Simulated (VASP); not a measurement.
# Ti2S in VASP: a series of runs, part 2 of 2

VASP 6.6.1. Earlier steps stand in the parts before.

## (3) Single point, PBEsol

This run uses another cell than the first one.

Contents of INCAR:

```
PREC = Accurate ; ENCUT = 400
EDIFF = 1E-6 ; ISMEAR = -1
SIGMA = 0.03 ; LREAL = False
LASPH = True ; NELM = 120
ALGO = Normal ; ISIF = 2
LWAVE = False ; LCHARG = False
LDIPOL = True ; IDIPOL = 3
DIPOL = 0.5 0.5 0.365 ; GGA = PS
NBANDS = 22 ; GGA_COMPAT = False
NELMDL = -8
```

Contents of KPOINTS:

```
Automatic mesh
0
Gamma
  15 15 1
```

Contents of POSCAR:

```
Ti2S
1.0
    3.3359381824      0.0000000000      0.0000000000
   -1.6679690912      2.8890072114      0.0000000000
    0.0000000000      0.0000000000     30.1600000024
S Ti
1 2
Direct
    0.0000000000      0.0000000000      0.3647214854
    0.3333333333      0.6666666667      0.4058834769
    0.6666666667      0.3333333333      0.3235594938
```

Potentials or basis: VASP PAW PBE potentials, release 64 (S, Ti_sv).

Started as:

```bash
$ cat potpaw_PBE.64/S/POTCAR potpaw_PBE.64/Ti_sv/POTCAR > POTCAR
$ mpirun -np 1 vasp_std > vasp.out
```

OUTCAR:

```text
PREC = Accurate
   ENCUT = 400
   EDIFF = 1E-6
   ISMEAR = -1
   LREAL = False
   LASPH = True
   NELM = 120
   ISIF = 2
   GGA = PS
   NELMDL = -8

 ion  position               nearest neighbor table
   1  0.000  0.000  0.365-   2 2.29   2 2.29   2 2.29   3 2.29   3 2.29   3 2.29
   2  0.333  0.667  0.406-   1 2.29   1 2.29   1 2.29
   3  0.667  0.333  0.324-   1 2.29   1 2.29   1 2.29

  LATTYP: Found a hexagonal cell.
 ALAT       =     3.3359381824
 C/A-ratio  =     9.0409349195

  Lattice vectors:

 A1 = (   3.3359381824,   0.0000000000,   0.0000000000)
 A2 = (  -1.6679690912,   2.8890072114,   0.0000000000)
 A3 = (   0.0000000000,   0.0000000000,  30.1600000024)

Analysis of symmetry for initial positions (statically):
=====================================================================
 Subroutine PRICEL returns:
 Original cell was already a primitive cell.

 Routine SETGRP: Setting up the symmetry group for a
 hexagonal supercell.

 Subroutine GETGRP returns: Found 12 space group operations
 (whereof  6 operations were pure point group operations)
 out of a pool of 24 trial point group operations.

The static configuration has the point symmetry C_3v.
[... 174 lines left out ...]
 Fermi energy:        -1.9287205315

 k-point     1 :       0.0000    0.0000    0.0000
  band No.  band energies     occupation
      1     -58.7473      2.00000
      2     -58.7158      2.00000
      3     -35.3997      2.00000
      4     -35.1733      2.00000
      5     -35.0417      2.00000
      6     -35.0417      2.00000
[... 589 lines left out ...]
     21       1.1042      0.00000
     22       1.1042      0.00000

 [... further k-points ...]

------------------------ aborting loop because EDIFF is reached ----------------------------------------

 vacuum level on the upper side and lower side of the slab       (xc-potential included)        -0.007        -0.007

  FORCE on cell =-STRESS in cart. coord.  units (eV):
  Direction    XX          YY          ZZ          XY          YZ          ZX
  --------------------------------------------------------------------------------------
  -------------------------------------------------------------------------------------
  Total        0.0039202      0.0039202     -0.0268865      0.0000000      0.0000000      0.0000000
  in kB        0.0216083      0.0216083     -0.1481996      0.0000000      0.0000000      0.0000000
  external PRESSURE =      -0.0349943 kB  Pullay stress =       0.0000000 kB

 VOLUME and BASIS-vectors are now :
 -----------------------------------------------------------------------------
  energy-cutoff  :      400.00
  volume of cell :      290.67
      direct lattice vectors                 reciprocal lattice vectors
     3.335938182  0.000000000  0.000000000     0.299765747  0.173069835  0.000000000
    -1.667969091  2.889007211  0.000000000     0.000000000  0.346139669  0.000000000
     0.000000000  0.000000000 30.160000002     0.000000000  0.000000000  0.033156499

 POSITION                                       TOTAL-FORCE (eV/Angst)
 -----------------------------------------------------------------------------------
      0.00000      0.00000     11.00000        -0.000000      0.000000      0.000000
     -0.00000      1.92600     12.24145        -0.000000      0.000000      0.048765
      1.66797      0.96300      9.75855         0.000000     -0.000000     -0.048765
 -----------------------------------------------------------------------------------
    total drift:                               -0.000000     -0.000000      0.000114

  FREE ENERGIE OF THE ION-ELECTRON SYSTEM (eV)
  ---------------------------------------------------
  free  energy   TOTEN  =       -21.6496799153 eV

  energy  without entropy=      -21.6363981376  energy(sigma->0) =      -21.64303903

 vacuum level on the upper side and lower side of the slab         2.250         2.249
```

OSZICAR:

```text
N       E                     dE             d eps       ncg     rms          rms(c)
DAV:   1     0.246477453085E+03    0.24648E+03   -0.13582E+04  1564   0.915E+02
DAV:   2     0.114872865888E+02   -0.23499E+03   -0.22736E+03  1456   0.305E+02
DAV:   3    -0.206953920805E+02   -0.32183E+02   -0.31600E+02  1926   0.101E+02
[... 18 lines left out ...]
DAV:  22    -0.216496678435E+02   -0.15655E-04   -0.10572E-06  1098   0.337E-03    0.124E-03
DAV:  23    -0.216496738637E+02   -0.60202E-05   -0.10591E-07   952   0.127E-03    0.686E-04
DAV:  24    -0.216496778860E+02   -0.40223E-05   -0.12829E-07   926   0.151E-03    0.511E-04
DAV:  25    -0.216496792482E+02   -0.13622E-05   -0.34441E-08   846   0.817E-04    0.222E-04
DAV:  26    -0.216496799153E+02   -0.66709E-06   -0.19982E-08   828   0.417E-04
   1 F= -.21649680E+02 E0= -.21643039E+02  d E =-.132818E-01
```

stdout:

```text
POSCAR found type information on POSCAR S Ti
 POSCAR found :  2 types and       3 ions
 scaLAPACK will be used
 -----------------------------------------------------------------------------
|                                                                             |
|                                                                             |
|     You enforced a specific xc type in the INCAR file but a different       |
|     I HOPE YOU KNOW WHAT YOU ARE DOING!                                     |
|                                                                             |
 -----------------------------------------------------------------------------

 LDA part: xc-table for (Slater+PW92), standard interpolation
 POSCAR, INCAR and KPOINTS ok, starting setup
 FFT: planning ... GRIDC
 FFT: planning ... GRID_SOFT
 FFT: planning ... GRID
 WAVECAR not read
 entering main loop
```

Wall time 3.1 min (1 thread of Intel Xeon (Emerald Rapids), shared host); peak memory 0.38 GiB.

What came out:

- Free energy: -21.6497 eV
- Largest force: 0.049 eV/Å
- Band gap on the k mesh: zero (bands 15 and 16 overlap by 0.36 eV)

Forces on the atoms (eV/Å):
```
S    0.000  0.000  0.000
Ti   0.000  0.000  0.049
Ti   0.000  0.000 -0.049
```

Levels at points of the mesh, in eV from the Fermi level:
| k point | band 11 | band 12 | band 13 | band 14 | band 15 | band 16 | band 17 | band 18 | band 19 | band 20 |
| --- | --- | --- | --- | --- | --- | --- | --- | --- | --- | --- |
| (0.00, 0.00, 0.00) | -4.71 | -4.71 | -1.19 | -0.30 | -0.30 | -0.14 | -0.11 | 0.32 | 0.32 | 1.66 |

Caveat: the PAW data sets were made with another functional, which shifts forces and pressure a little.
